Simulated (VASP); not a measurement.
# TaTe: relaxation of cell and atoms with PBE+D4

TaTe:

```
CELL_PARAMETERS angstrom
3.61695 0.00000 0.00000
0.00000 3.61695 0.00000
0.00000 0.00000 3.61695
ATOMIC_POSITIONS crystal
Ta 0.00000 0.00000 0.00000
Te 0.50000 0.50000 0.50000
```

| Quantity | Value |
| --- | --- |
| Program | VASP 6.6.1 |
| Task | relaxation of cell and atoms |
| Functional | PBE |
| Dispersion | D4 |
| Potentials or basis | VASP PAW PBE potentials, release 64 (Ta_pv, Te) |
| Cutoff | 500 eV |
| k mesh | 7 × 7 × 7 |
| Occupations | fermi-dirac, width 0.05 eV |
| Spin | no spin polarisation |
| Dipole correction | no |
| Further INCAR settings | ALGO = Normal; EDIFF = 1e-07; IBRION = 2; EDIFFG = -0.01; NSW = 60; ISIF = 3 |

```yaml
Relaxed_volume: 19.45 Å³/atom
Relaxed_cell: a = 3.388 Å, b = 3.388 Å, c = 3.388 Å, α = 90.00°, β = 90.00°, γ = 90.00°
Space_group_after_relaxing_to_0.1_Å: Pm-3m (No. 221)
Energy_gained_by_relaxing: 305.3 meV/atom
Ionic_steps: 5
Pressure_after_relaxing: 0.0 GPa
Band_gap_on_the_k_mesh: zero (an odd number of electrons rules out a gap without spin polarisation)
Dispersion_energy_per_atom: -0.510 eV
```

The path:
| step | energy change (eV) | largest force (eV/Å) | pressure (GPa) | volume (Å³) |
| --- | --- | --- | --- | --- |
| 1 | 0.0000 | 0.0000 | -19.26 | 47.32 |
| 2 | 0.8242 | 0.0000 | 67.63 | 30.39 |
| 3 | -0.6079 | 0.0000 | -1.86 | 39.39 |
| 4 | -0.6104 | 0.0000 | -0.57 | 39.06 |
| 5 | -0.6107 | 0.0000 | 0.04 | 38.90 |

Final structure:
```
Ta Te
1.0
     3.38837    0.00000    0.00000
     0.00000    3.38837    0.00000
     0.00000    0.00000    3.38837
Ta Te
1 1
Direct
  0.00000 0.00000 0.00000
  0.50000 0.50000 0.50000
```

Levels at points of the mesh, in eV from the Fermi level:
```
           k point  band 5  band 6  band 7  band 8  band 9  band 10  band 11  band 12
(0.00, 0.00, 0.00)   -3.02   -3.02   -1.52   -1.52   -1.52     1.37     1.37     1.37
```

It took 47 s on 1 thread of Intel Xeon 8481C, with other jobs on the host, peak memory 0.17 GiB.

Caveat: the volume moved by over 15 % at a fixed basis, so the end points are rough; spin-orbit coupling is left out, which moves the levels of the heavy elements; an odd number of electrons without spin polarisation forces a metal; a magnetic or distorted state may lie lower.
